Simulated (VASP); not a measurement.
Write the native input for VASP 6.6.1 that does the following.

| Property | Result |
| --- | --- |
| Task | single point |
| Functional | HSE06 |
| Potentials or basis | VASP PAW PBE potentials, release 64 (Pb_d, S) |
| Cutoff | 520 eV |
| k mesh | 6 × 6 × 6 |
| Occupations | fermi-dirac, width 0.05 eV |
| Spin | no spin polarisation |
| Dipole correction | no |
| Grid for exact exchange (PRECFOCK) | Normal |
| Further INCAR settings | ALGO = Normal; EDIFF = 1e-06; NBANDS = 17 |
| Share of exact exchange | 0.25 |
| Screening parameter | 0.2079 1/Å |

Crystal: PbS.

```
Pb S
1.0
     2.15410    1.24367    3.51962
    -2.15410    1.24367    3.51962
     0.00000   -2.48734    3.51962
Pb S
1 1
Direct
  0.98057 0.98057 0.98057
  0.47504 0.47504 0.47504
```

The input as run:

POSCAR

```
PbS
1.0
    2.1540969647      1.2436684624      3.5196180723
   -2.1540969647      1.2436684624      3.5196180723
    0.0000000000     -2.4873369248      3.5196180723
Pb S
1 1
Direct
    0.9805657800      0.9805657800      0.9805657800
    0.4750355500      0.4750355500      0.4750355500
```

INCAR.step1

```
SYSTEM = PbS
PREC = Accurate ; ENCUT = 520
EDIFF = 1E-5 ; ISMEAR = -1
SIGMA = 0.05 ; LREAL = .FALSE.
LASPH = .TRUE. ; NELM = 60
ALGO = Normal ; ISIF = 2
LWAVE = .TRUE. ; LCHARG = .FALSE.
GGA = PE ; NBANDS = 17
KPAR = 2
```

INCAR.step2

```
SYSTEM = PbS
PREC = Accurate ; ENCUT = 520
EDIFF = 1E-6 ; ISMEAR = -1
SIGMA = 0.05 ; LREAL = .FALSE.
LASPH = .TRUE. ; NELM = 60
ALGO = Normal ; ISIF = 2
LWAVE = .FALSE. ; LCHARG = .FALSE.
GGA = PE ; LHFCALC = .TRUE.
HFSCREEN = 0.2079 ; PRECFOCK = Normal
ISTART = 1 ; NBANDS = 17
KPAR = 2
```

KPOINTS

```
Automatic mesh
0
G
  6 6 6
  0 0 0
```

Potentials or basis: VASP PAW PBE potentials, release 64 (Pb_d, S).

The run is started by

```sh
$ cat potpaw_PBE.64/Pb_d/POTCAR potpaw_PBE.64/S/POTCAR > POTCAR
$ cp INCAR.step1 INCAR
$ mpirun -np 2 vasp_std > vasp.out
$ cp INCAR.step2 INCAR
$ mpirun -np 2 vasp_std > vasp.out
```

Results of the run:

```
Pressure               : -3.2 GPa
Largest force          : 0.026 eV/Å
Band gap on the k mesh : 1.11 eV
```

Caveat: the cell stands under tension; the PAW data sets were made with another functional, which shifts forces and pressure a little; spin-orbit coupling is left out, which moves the levels of the heavy elements.

Run time: 43 min on 2 MPI ranks on Intel(R) Xeon(R) 6975P-C (Granite Rapids), on a shared host, peak memory 0.32 GiB a rank.
